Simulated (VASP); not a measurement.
Input of a VASP 6.6.1 run:

INCAR

```
SYSTEM = As2Se
PREC = Accurate
ENCUT = 520
EDIFF = 1E-7
ISMEAR = 0
SIGMA = 0.1
LREAL = .False.
LASPH = .True.
NELM = 100
ALGO = Normal
ISIF = 2
LWAVE = .False.
LCHARG = .False.
GGA = PE
NBANDS = 25
```

File KPOINTS:

```
Automatic mesh
0
Gamma
  4 4 4
  0 0 0
```

POSCAR

```
As2Se
1.0
   -6.6696360575      6.6696360575      5.0145244408
    6.6696360575     -6.6696360575      5.0145244408
    6.6696360575      6.6696360575     -5.0145244408
As Se
4 2
Direct
    0.8750000000      0.1250000000      0.7500000000
    0.3750000000      0.1250000000      0.2500000000
    0.8750000000      0.6250000000      0.7500000000
    0.8750000000      0.1250000000      0.2500000000
    0.5000000000      0.5000000000      0.0000000000
    0.2500000000      0.7500000000      0.5000000000
```

Potentials or basis: VASP PAW PBE potentials, release 64 (As, Se).

The run is started by

```sh
$ cat potpaw_PBE.64/As/POTCAR potpaw_PBE.64/Se/POTCAR > POTCAR
$ mpirun -np 1 vasp_std > vasp.out
```

(1) Estimate the band gap on the k mesh.

(2) Estimate the pressure.

## Answers

(1) zero (bands 16 and 17 overlap by 0.01 eV).

(2) -0.9 GPa.

Caveat: the nearest neighbours stand farther apart than a usual bond; this functional lacks dispersion, which binds layers or chains, so the pressure and a relaxed spacing across them are unreliable.

Timing: the PBE single point behind this (6 atoms in its input) took 6.1 min (wall time) on one MPI rank of Intel Xeon 6975P-C (Granite Rapids). The host was shared with other jobs.
